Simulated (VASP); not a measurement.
# SnS2 in VASP: single point with PBE+D3(BJ)

Aim: the single point of SnS2 with PBE+D3(BJ).

All numbers are computed with VASP 6.6.1; they aren't measurements. Logs are shortened: lines on timing, memory, paths and dates and some standing lists are left out, and cuts for length are marked.

## 1. The cell of the first run

The cell holds a slab with vacuum, 9 atoms: a = 3.669 Å, b = 3.669 Å, c = 29.611 Å, α = 90.00°, β = 90.00°, γ = 120.00°.

## 2. Single point, PBE+D3(BJ)

The input, INCAR:

```
SYSTEM = SnS2
PREC = Accurate ; ENCUT = 520
EDIFF = 1E-6 ; ISMEAR = 0
SIGMA = 0.05 ; LREAL = .FALSE.
LASPH = .TRUE. ; NELM = 60
ALGO = Normal ; ISIF = 2
LWAVE = .FALSE. ; LCHARG = .FALSE.
LDIPOL = .TRUE. ; IDIPOL = 3
DIPOL = 0.5 0.5 0.500 ; GGA = PE
IVDW = 12 ; NBANDS = 49
```

The input, KPOINTS:

```
Automatic mesh
0
G
  9 9 1
  0 0 0
```

The input, POSCAR:

```
SnS2
1.0
    3.6685057060      0.0000000000      0.0000000000
   -1.8342528530      3.1770191354      0.0000000000
    0.0000000000      0.0000000000     29.6105869120
S Sn
6 3
Direct
    0.0000000000      0.0000000000      0.2532877860
    0.3333333333      0.6666666667      0.3531813431
    0.0000000000      0.0000000000      0.4500532214
    0.6666666667      0.3333333333      0.5499467786
    0.0000000000      0.0000000000      0.6468186569
    0.3333333333      0.6666666667      0.7467122140
    0.6666666667      0.3333333333      0.3032816104
    0.3333333333      0.6666666667      0.5000470459
    0.6666666667      0.3333333333      0.6968124813
```

Potentials or basis: VASP PAW PBE potentials, release 64 (S, Sn_d).

Started as:

```bash
$ cat potpaw_PBE.64/S/POTCAR potpaw_PBE.64/Sn_d/POTCAR > POTCAR
$ mpirun -np 1 vasp_std > vasp.out
```

OUTCAR:

```text
SYSTEM = SnS2
   PREC = Accurate
   ENCUT = 520
   EDIFF = 1E-6
   ISMEAR = 0
   LREAL = .FALSE.
   LASPH = .TRUE.
   NELM = 60
   ISIF = 2
   GGA = PE
   IVDW = 12
 IVDW          = 12

 ion  position               nearest neighbor table
   1  0.000  0.000  0.253-   7 2.58   7 2.58   7 2.58
   2  0.333  0.667  0.353-   7 2.58   7 2.58   7 2.58
   3  0.000  0.000  0.450-   8 2.58   8 2.58   8 2.58
   4  0.667  0.333  0.550-   8 2.58   8 2.58   8 2.58
   5  0.000  0.000  0.647-   9 2.58   9 2.58   9 2.58
   6  0.333  0.667  0.747-   9 2.58   9 2.58   9 2.58
   7  0.667  0.333  0.303-   2 2.58   2 2.58   2 2.58   1 2.58   1 2.58   1 2.58
   8  0.333  0.667  0.500-   4 2.58   4 2.58   4 2.58   3 2.58   3 2.58   3 2.58
   9  0.667  0.333  0.697-   6 2.58   6 2.58   6 2.58   5 2.58   5 2.58   5 2.58

  LATTYP: Found a hexagonal cell.
 ALAT       =     3.6685057060
 C/A-ratio  =     8.0715662684

  Lattice vectors:

 A1 = (   3.6685057060,   0.0000000000,   0.0000000000)
 A2 = (  -1.8342528530,   3.1770191354,   0.0000000000)
 A3 = (   0.0000000000,   0.0000000000,  29.6105869120)

Analysis of symmetry for initial positions (statically):
=====================================================================
 Subroutine PRICEL returns:
 Original cell was already a primitive cell.

 Routine SETGRP: Setting up the symmetry group for a
 hexagonal supercell.

 Subroutine GETGRP returns: Found  6 space group operations
 (whereof  6 operations were pure point group operations)
 out of a pool of 24 trial point group operations.

The static configuration has the point symmetry C_3v.

Analysis of symmetry for dynamics (positions and initial velocities):
=====================================================================
 Subroutine PRICEL returns:
 Original cell was already a primitive cell.

 Routine SETGRP: Setting up the symmetry group for a
 hexagonal supercell.

 Subroutine GETGRP returns: Found  6 space group operations
 (whereof  6 operations were pure point group operations)
 out of a pool of 24 trial point group operations.

The dynamic configuration has the point symmetry C_3v.

 Subroutine INISYM returns: Found  6 space group operations
 (whereof  6 operations are pure point group operations),
 and found     1 'primitive' translations

----------------------------------------------------------------------------------------

                                     Primitive cell

  volume of cell :     345.1088

  direct lattice vectors                    reciprocal lattice vectors
     3.668505706  0.000000000  0.000000000     0.272590553  0.157380229  0.000000000
    -1.834252853  3.177019135  0.000000000     0.000000000  0.314760459  0.000000000
     0.000000000  0.000000000 29.610586912     0.000000000  0.000000000  0.033771705

  length of vectors
     3.668505706  3.668505706 29.610586912     0.314760459  0.314760459  0.033771705

  position of ions in fractional coordinates (direct lattice)
     0.000000000  0.000000000  0.253287786
     0.333333333  0.666666667  0.353181343
     0.000000000  0.000000000  0.450053221
     0.666666667  0.333333333  0.549946779
     0.000000000  0.000000000  0.646818657
     0.333333333  0.666666667  0.746712214
     0.666666667  0.333333333  0.303281610
     0.333333333  0.666666667  0.500047046
     0.666666667  0.333333333  0.696812481

  ion indices of the primitive-cell ions
   primitive index   ion index
                 1           1
                 2           2
                 3           3
                 4           4
                 5           5
                 6           6
                 7           7
                 8           8
                 9           9

----------------------------------------------------------------------------------------

 KPOINTS: Automatic mesh

Automatic generation of k-mesh.
 Grid dimensions read from file:
 generate k-points for:    9    9    1

 Generating k-lattice:

  Cartesian coordinates                     Fractional coordinates (reciprocal lattice)
     0.030287839  0.017486692  0.000000000     0.111111111 -0.000000000  0.000000000
     0.000000000  0.034973384  0.000000000     0.000000000  0.111111111  0.000000000
     0.000000000  0.000000000  0.033771705     0.000000000  0.000000000  1.000000000

  Length of vectors
     0.034973384  0.034973384  0.033771705

  Shift w.r.t. Gamma in fractional coordinates (k-lattice)
     0.000000000  0.000000000  0.000000000

 Subroutine IBZKPT returns following result:
 ===========================================

 Found     12 irreducible k-points:

 Following reciprocal coordinates:
            Coordinates               Weight
  0.000000  0.000000  0.000000      1.000000
  0.111111  0.000000  0.000000      6.000000
  0.222222  0.000000  0.000000      6.000000
  0.333333  0.000000  0.000000      6.000000
  0.444444  0.000000  0.000000      6.000000
  0.111111  0.111111  0.000000      6.000000
  0.222222  0.111111  0.000000     12.000000
  0.333333  0.111111  0.000000     12.000000
  0.444444  0.111111  0.000000      6.000000
  0.222222  0.222222  0.000000      6.000000
  0.333333  0.222222  0.000000     12.000000
  0.333333  0.333333  0.000000      2.000000
   k-points           NKPTS =     12   k-points in BZ     NKDIM =     12   number of bands    NBANDS=     49
   number of dos      NEDOS =    301   number of ions     NIONS =      9
   total plane-waves  NPLWV = 175616
   dimension x,y,z NGX =    28 NGY =   28 NGZ =  224
   dimension x,y,z NGXF=    56 NGYF=   56 NGZF=  448
   ions per type =               6   3
   NGX,Y,Z   is equivalent  to a cutoff of  12.69, 12.69, 12.58 a.u.
   NGXF,Y,Z  is equivalent  to a cutoff of  25.38, 25.38, 25.15 a.u.
 SYSTEM =  SnS2
   PREC   = accura    normal or accurate (medium, high low for compatibility)
   ISTART =      0    job   : 0-new  1-cont  2-samecut
   ICHARG =      2    charge: 1-file 2-atom 10-const
   ISPIN  =      1    spin polarized calculation?
   LNONCOLLINEAR =      F non collinear calculations
   LSORBIT =      F    spin-orbit coupling
   LASPH  =      T    aspherical Exc in radial PAW
   ENCUT  =  520.0 eV  38.22 Ry    6.18 a.u.   6.82  6.82 55.06*2*pi/ulx,y,z
   NELM   =     60;   NELMIN=  2; NELMDL= -5     # of ELM steps
   EDIFF  = 0.1E-05   stopping-criterion for ELM
   LREAL  =      F    real-space projection
   EDIFFG = 0.1E-04   stopping-criterion for IOM
   NSW    =      0    number of steps for IOM
   IBRION =     -1    ionic relax: 0-MD 1-quasi-New 2-CG
   NFREE  =      0    steps in history (QN), initial steepest desc. (CG)
   ISIF   =      2    stress and relaxation
   ISYM   =      2    0-nonsym 1-usesym 2-fastsym
   POTIM  = 0.5000    time-step for ionic-motion
   TEBEG  =    0.0;   TEEND  =   0.0 temperature during run
   PSTRESS=    0.0 pullay stress
   NELECT =      78.0000    total number of electrons
   NUPDOWN=      -1.0000    fix difference up-down
   EMIN   =  10.00;   EMAX   =-10.00  energy-range for DOS
   EFERMI =   0.00;   METHOD = LEGACY
   ISMEAR =     0;   SIGMA  =   0.05  broadening in eV -4-tet -1-fermi 0-gaus
   EFERMI_NEDOS =   21; number of points for ismear=-14 and -15
   IALGO  =     38    algorithm
   IMIX   =      4    mixing-type and parameters
     AMIX     =   0.40;   BMIX     =  1.00
     AMIX_MAG =   1.60;   BMIX_MAG =  1.00
  volume/ion in A,a.u.               =      38.35       258.77
  Fermi-wavevector in a.u.,A,eV,Ry     =   0.997212  1.884458 13.530077  0.994433
  Thomas-Fermi vector in A             =   2.129353
   LORBIT       =      0    0 simple, 1 ext, 2 COOP (PROOUT), +10 PAW based schemes
   GGA     = PE    functional components
   LHFCALC =     F    Hartree Fock is set to
   AEXX    =    0.0000 exact exchange contribution
   IVDW    =    12    specifies the selected vdW correction
   LEPSILON=     F    determine dielectric tensor
   LRPA    =     F    only Hartree local field effects (RPA)
 non-spin polarized calculation
 Gauss-broadening in eV      SIGMA  =   0.05
  energy-cutoff  :      520.00
  volume of cell :      345.11
 maximum number of plane-waves:      9338
 NGX is ok and might be reduce to    28
   NGX = 13   NGY = 13   NGZ =111

 number of electron      77.9999987 magnetization

 dipolmoment           0.000000      0.000000     -0.003083 electrons x Angstroem

 Free energy of the ion-electron system (eV)
  ---------------------------------------------------
  ext. energy  EPLUGINS =         0.00000000
  ---------------------------------------------------
  free energy    TOTEN  =       -39.51643433 eV

  energy without entropy =      -39.51643433  energy(sigma->0) =      -39.51643433

 E-fermi :   0.2616     XC(G=0):  -6.0372

 val. band max:        0.0043026931   @ k =   0.1111   0.1111   0.0000
 cond. band min:       1.3931110723   @ k =   0.4444   0.0000   0.0000
 fundamental gap:      1.3888083792
 Fermi energy:         0.2616341636

 k-point     1 :       0.0000    0.0000    0.0000
  band No.  band energies     occupation
      1     -20.8823      2.00000
      2     -20.8823      2.00000
      3     -20.8606      2.00000
      4     -20.8606      2.00000
      5     -20.8427      2.00000
      6     -20.8379      2.00000
[... 41 lines left out ...]
     48       5.3513      0.00000
     49       5.3906      0.00000

 k-point     2 :       0.1111    0.0000    0.0000
  band No.  band energies     occupation
      1     -20.8894      2.00000
      2     -20.8754      2.00000
      3     -20.8678      2.00000
      4     -20.8537      2.00000
      5     -20.8450      2.00000
      6     -20.8374      2.00000
[... 41 lines left out ...]
     48       5.4784      0.00000
     49       5.5768      0.00000

 k-point     3 :       0.2222    0.0000    0.0000
  band No.  band energies     occupation
      1     -20.9102      2.00000
      2     -20.8888      2.00000
      3     -20.8658      2.00000
      4     -20.8611      2.00000
      5     -20.8396      2.00000
      6     -20.8357      2.00000
[... 41 lines left out ...]
     48       6.0909      0.00000
     49       6.2178      0.00000

 k-point     4 :       0.3333    0.0000    0.0000
  band No.  band energies     occupation
      1     -20.9362      2.00000
      2     -20.9149      2.00000
      3     -20.8917      2.00000
      4     -20.8528      2.00000
      5     -20.8460      2.00000
      6     -20.8315      2.00000
[... 353 lines left out ...]
     48       6.4231      0.00000
     49       6.6936      0.00000

 k-point    11 :       0.3333    0.2222    0.0000
  band No.  band energies     occupation
      1     -20.9270      2.00000
      2     -20.9058      2.00000
      3     -20.8824      2.00000
      4     -20.8780      2.00000
      5     -20.8567      2.00000
      6     -20.8339      2.00000
[... 41 lines left out ...]
     48       6.4497      0.00000
     49       6.9165      0.00000

 k-point    12 :       0.3333    0.3333    0.0000
  band No.  band energies     occupation
      1     -20.9034      2.00000
      2     -20.9034      2.00000
      3     -20.8823      2.00000
      4     -20.8821      2.00000
      5     -20.8590      2.00000
      6     -20.8585      2.00000
[... 41 lines left out ...]
     48       6.7213      0.00000
     49       7.4803      0.00000

------------------------ aborting loop because EDIFF is reached ----------------------------------------

 vacuum level on the upper side and lower side of the slab       (xc-potential included)        -0.222        -0.175

 Edisp (eV)   -2.64476

 E8    (eV) :    -1.1051

  FORCE on cell =-STRESS in cart. coord.  units (eV):
  Direction    XX          YY          ZZ          XY          YZ          ZX
  --------------------------------------------------------------------------------------
  -------------------------------------------------------------------------------------
  Total      -0.18868    -0.18868     0.02052     0.00000     0.00000     0.00000
  in kB      -0.87594    -0.87594     0.09528     0.00000     0.00000     0.00000
  external pressure =       -0.55 kB  Pullay stress =        0.00 kB

 VOLUME and BASIS-vectors are now :
 -----------------------------------------------------------------------------
  energy-cutoff  :      520.00
  volume of cell :      345.11
      direct lattice vectors                 reciprocal lattice vectors
     3.668505706  0.000000000  0.000000000     0.272590553  0.157380229  0.000000000
    -1.834252853  3.177019135  0.000000000     0.000000000  0.314760459  0.000000000
     0.000000000  0.000000000 29.610586912     0.000000000  0.000000000  0.033771705

 POSITION                                       TOTAL-FORCE (eV/Angst)
 -----------------------------------------------------------------------------------
      0.00000      0.00000      7.50000         0.000000      0.000000     -0.017098
     -0.00000      2.11801     10.45791        -0.000000      0.000000      0.014320
      0.00000      0.00000     13.32634         0.000000     -0.000000      0.010722
      1.83425      1.05901     16.28425        -0.000000     -0.000000     -0.005167
      0.00000      0.00000     19.15268         0.000000     -0.000000      0.005339
     -0.00000      2.11801     22.11059         0.000000     -0.000000      0.029167
      1.83425      1.05901      8.98035        -0.000000     -0.000000     -0.002377
     -0.00000      2.11801     14.80669         0.000000     -0.000000     -0.005140
      1.83425      1.05901     20.63303         0.000000     -0.000000     -0.029765
 -----------------------------------------------------------------------------------
    total drift:                                0.000000     -0.000000     -0.000218

  FREE ENERGIE OF THE ION-ELECTRON SYSTEM (eV)
  ---------------------------------------------------
  free  energy   TOTEN  =       -42.1611943842 eV

  energy  without entropy=      -42.1611943842  energy(sigma->0) =      -42.16119438

 vacuum level on the upper side and lower side of the slab         6.521         6.569
```

Wall time 7.1 min (1 thread of AMD EPYC 7R13 (Zen 3), shared host); peak memory 0.48 GiB.

What came out:

| Quantity | Value |
| --- | --- |
| Free energy | -42.1612 eV |
| Largest force | 0.030 eV/Å |
| Band gap on the k mesh | 1.39 eV, indirect (least direct gap 1.63 eV) |
| Dispersion energy per atom | -0.294 eV |

Forces on the atoms (eV/Å):
```
S    0.000  0.000 -0.017
S    0.000  0.000  0.014
S    0.000  0.000  0.011
S    0.000  0.000 -0.005
S    0.000  0.000  0.005
S    0.000  0.000  0.029
Sn   0.000  0.000 -0.002
Sn   0.000  0.000 -0.005
Sn   0.000  0.000 -0.030
```

Caveat: spin-orbit coupling is left out, which moves the levels of the heavy elements.
